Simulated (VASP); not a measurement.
Set up this calculation in VASP 6.6.1, as the native input.

```
Task                   : single point
Functional             : LDA
Potentials or basis    : VASP PAW LDA potentials, release 64 (Mg)
Cutoff                 : 600 eV
k mesh                 : 15 × 15 × 15
Occupations            : fermi-dirac, width 0.05 eV
Spin                   : no spin polarisation
Dipole correction      : no
Further INCAR settings : ALGO = Normal; EDIFF = 1e-06; NBANDS = 7
```

The structure of Mg lies in POSCAR:

```
Mg
1.0
   -1.7666199128      1.7666199128      1.7666199128
    1.7666199128     -1.7666199128      1.7666199128
    1.7666199128      1.7666199128     -1.7666199128
Mg
1
Direct
    0.0000000000      0.0000000000      0.0000000000
```

This isn't the form of Mg at room conditions, which is hcp.

The input as run:

INCAR

```
PREC = Accurate
ENCUT = 600
EDIFF = 1E-6
ISMEAR = -1
SIGMA = 0.05
LREAL = False
LASPH = True
NELM = 120
ALGO = Normal
ISIF = 2
LWAVE = False
LCHARG = False
GGA = CA
NBANDS = 7
GGA_COMPAT = False
```

KPOINTS

```
Automatic mesh
0
Gamma
  15 15 15
```

Potentials or basis: VASP PAW LDA potentials, release 64 (Mg).

Command:

```console
$ cat potpaw_LDA.64/Mg/POTCAR > POTCAR
$ mpirun -np 1 vasp_std > vasp.out
```

Results of the run:

```json
{
  "Pressure": "-1.2 GPa",
  "Band gap on the k mesh": "zero (bands 1 and 2 overlap by 3.62 eV)"
}
```

Run time: 7.7 s on 1 thread of Intel Xeon 8481C (shared host), peak memory 0.14 GiB.
